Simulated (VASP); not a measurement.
**FeCo3: single point with PBEsol**

Crystal: FeCo3.

```
CELL_PARAMETERS angstrom
3.36234 0.00000 0.00000
0.00000 3.36234 0.00000
0.00000 0.00000 3.36234
ATOMIC_POSITIONS crystal
Fe 0.00000 0.00000 0.00000
Co 0.50000 0.50000 0.00000
Co 0.50000 0.00000 0.50000
Co 0.00000 0.50000 0.50000
```

* Program: VASP 6.6.1
* Task: single point
* Functional: PBEsol
* Potentials or basis: VASP PAW PBE potentials, release 64 (Fe, Co)
* Cutoff: 520 eV
* k mesh: 12 × 12 × 12
* Occupations: gaussian, width 0.1 eV
* Spin: no spin polarisation
* Dipole correction: no
* Further INCAR settings: ALGO = Normal; EDIFF = 1e-06; NBANDS = 26

The pressure is 11.2 GPa. The band gap on the k mesh is zero (an odd number of electrons rules out a gap without spin polarisation).

Levels at points of the mesh, in eV from the Fermi level:
```csv
k point,band 16,band 17,band 18,band 19,band 20,band 21
"(0.00, 0.00, 0.00)",0.58,0.64,0.64,1.01,1.01,1.01
"(0.50, 0.00, 0.00)",-0.76,-0.76,-0.45,-0.20,0.14,0.58
"(0.50, 0.50, 0.00)",-0.83,-0.78,-0.76,-0.43,-0.43,2.23
"(0.50, 0.50, 0.50)",-0.16,0.32,0.32,0.32,0.66,0.66
```

Wall time 44 s on 1 thread of Intel(R) Xeon(R) 6975P-C (Granite Rapids), with other jobs on the host, peak memory 0.21 GiB.

Caveat: the cell stands under pressure; the PAW data sets were made with another functional, which shifts forces and pressure a little; the run has no spin polarisation. Spin polarisation is off, so any magnetic state and its effect on volume and gap are missing.
